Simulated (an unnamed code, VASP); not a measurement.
**Nb: VASP beside the unnamed code**

The input POSCAR:

```
Nb
1.0
   -1.6498420630      1.6498420630      1.6498420630
    1.6498420630     -1.6498420630      1.6498420630
    1.6498420630      1.6498420630     -1.6498420630
Nb
1
Direct
    0.0000000000      0.0000000000      0.0000000000
```

INCAR.step1

```
PREC     = Accurate       # precision mode
ENCUT    = 520            # plane-wave cutoff, eV
ISMEAR   = -1             # smearing method
SIGMA    = 0.05           # smearing width, eV
LREAL    = False          # projectors in reciprocal space
LASPH    = True           # aspherical terms in the spheres
NELM     = 150            # most SCF steps
MAGMOM   = 0 0 1          # initial moments
LSORBIT  = True           # spin-orbit coupling
GGA_COMPAT= False        
LMAXMIX  = 4              # l up to which the mixer works
NBANDS   = 24             # bands
GGA      = PE             # functional
ALGO     = Normal         # electronic algorithm
EDIFF    = 1E-4           # SCF threshold, eV
LWAVE    = True           # write WAVECAR
LCHARG   = False          # write CHGCAR
```

INCAR.step2

```
PREC     = Accurate       # precision mode
ENCUT    = 520            # plane-wave cutoff, eV
EDIFF    = 1E-6           # SCF threshold, eV
ISMEAR   = -1             # smearing method
SIGMA    = 0.05           # smearing width, eV
LREAL    = False          # projectors in reciprocal space
LASPH    = True           # aspherical terms in the spheres
NELM     = 150            # most SCF steps
ALGO     = Normal         # electronic algorithm
ISIF     = 2              # what is computed and relaxed
LWAVE    = False          # write WAVECAR
LCHARG   = False          # write CHGCAR
MAGMOM   = 0 0 1          # initial moments
LORBIT   = 11             # projections on sites
LSORBIT  = True           # spin-orbit coupling
GGA_COMPAT= False        
LORBMOM  = True         
LMAXMIX  = 4              # l up to which the mixer works
METAGGA  = R2SCAN         # meta-GGA
LMIXTAU  = True         
NBANDS   = 24             # bands
ISTART   = 1
```

KPOINTS

```
regular mesh
0
Gamma
  13 13 13
```

Input for the unnamed code:

```yaml
crystal:
  lattice:
    - [-1.6498420624, 1.6498420624, 1.6498420624]
    - [1.6498420624, -1.6498420624, 1.6498420624]
    - [1.6498420624, 1.6498420624, -1.6498420624]
  atoms:
    - { symbol: Nb, position: [0.0, 0.0, 0.0], spin: 1.0, spin_axis: [0, 0, 1] }
hamiltonian:
  xc: r2scan
  pseudopotentials:
    kind: paw_fr
    paw:
      Nb: "pseudopotentials/Nb.paw"
basis:
  ecutwfc: 500
  fft_grid_basis: typed
kpoints:
  mp_grid: { grid: [13, 13, 13], shift: [0, 0, 0] }
magnetization:
  noncollinear: true
  spin_orbit: true
scf:
  occupations: { method: fermi_dirac, width: 0.05 }
```

Alike in both runs: task single point; functional r2SCAN; k mesh 13 × 13 × 13; occupations fermi-dirac, width 0.05 eV; non-collinear spin, spin-orbit coupling.

|  | VASP | unnamed code |
| --- | --- | --- |
| version | VASP 6.6.1 | unnamed code |
| potentials or method | VASP PAW PBE potentials, release 64 (Nb_sv) | plane waves (500 eV) with PAW, fully relativistic with spin-orbit coupling |
| plane-wave cutoff (eV) | 520 | 500 |
| valence electrons in the cell | 13 | 13 |

|  | VASP | unnamed code | unnamed code less VASP |
| --- | --- | --- | --- |
| net moment per atom (μB) | 0.00 | 0.00 | 0.000 |

VASP's potentials were made for PBE, not for r2SCAN. The unnamed code's warnings: seeded moment not kept.
